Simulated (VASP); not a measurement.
Input of a VASP 6.6.1 run:

INCAR

```
SYSTEM = Ir3Cl
PREC = Accurate
ENCUT = 500
EDIFF = 1E-6
ISMEAR = 0
SIGMA = 0.1
LREAL = .FALSE.
LASPH = .TRUE.
NELM = 200
ALGO = Normal
ISIF = 2
LWAVE = .FALSE.
LCHARG = .FALSE.
ISPIN = 2
MAGMOM = 1 1 1 0
LORBIT = 11
LMAXMIX = 4
GGA = PE
NBANDS = 29
GGA_COMPAT = .FALSE.
```

KPOINTS

```
Automatic mesh
0
G
  4 4 4
  0 0 0
```

POSCAR

```
Ir3Cl
1.0
    4.0133443630      0.0000000000      0.0000000000
    0.0000000000      4.0133443630      0.0000000000
    0.0000000000      0.0000000000      4.0133443630
Ir Cl
3 1
Direct
    0.0000000000      0.5000000000      0.5000000000
    0.5000000000      0.0000000000      0.5000000000
    0.5000000000      0.5000000000      0.0000000000
    0.0000000000      0.0000000000      0.0000000000
```

Potentials or basis: VASP PAW PBE potentials, release 64 (Ir, Cl).

Command:

```bash
$ cat potpaw_PBE.64/Ir/POTCAR potpaw_PBE.64/Cl/POTCAR > POTCAR
$ mpirun -np 1 vasp_std > vasp.out
```

**Question.** Estimate the pressure.

**Answer.** -10.3 GPa.

**Question.** Predict the band gap on the k mesh.

**Answer.** Zero (filled and empty bands overlap).

**Question.** Estimate the net moment.

**Answer.** 0.00 μB per cell.

Caveat: the k points lie up to 0.39 Å⁻¹ apart, too coarse for converged energies and pressures of a metal; spin-orbit coupling is left out, which moves the levels of the heavy elements.

The PBE single point behind this (4 atoms in its input) needed 50 s of wall time on one MPI rank of Intel Xeon 8481C. The host was shared with other jobs, which can slow a run.
